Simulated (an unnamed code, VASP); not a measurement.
## Ga2SnO3: VASP beside the unnamed code

```
Ga Sn O
1.0
    -2.65728    2.65728    3.74568
     2.65728   -2.65728    3.74568
     2.65728    2.65728   -3.74568
Ga Sn O
2 1 3
Direct
  0.75000 0.25000 0.50000
  0.25000 0.75000 0.50000
  0.50000 0.50000 0.00000
  0.50000 0.00000 0.50000
  0.00000 0.50000 0.50000
  0.00000 0.00000 0.00000
```

Alike in both runs: functional PBE; k mesh 4 × 4 × 4; occupations gaussian, width 0.1 eV; no spin polarisation.

The unnamed code relaxed the structure, and its values are those at the end. VASP's run is a single point on that final structure, the one shown.

|  | VASP | unnamed code |
| --- | --- | --- |
| version | VASP 6.6.1 | unnamed code |
| potentials or method | VASP PAW PBE potentials, release 64 (Ga_d, Sn_d, O) | scalar-relativistic, plane waves, PAW |
| plane-wave cutoff (eV) | 520 | 420 |
| valence electrons in the cell | 58 | 58 |

|  | VASP | unnamed code | unnamed code less VASP |
| --- | --- | --- | --- |
| gap on the k mesh at the Fermi level (eV) | none | none | - |
| pressure (GPa) | -0.1 | -0.3 | -0.11 |

A gap of «none» marks a metal or a gap that the smearing closes.

The k mesh is coarse, so the values compare programs but aren't converged.

How long it took:

- unnamed code: 79 s of wall time on 1 thread of an Arm Neoverse V1, started by `dft run input.yaml --threads 1 --pin off --max-ram 2560MiB --backend cpu --events-out ev --progress --plain --runs-dir out`.

Each time is that of a single run on a shared host, so it is rough. The unnamed code's time covers its whole relaxation, of 10 steps. The unnamed code was a development build.
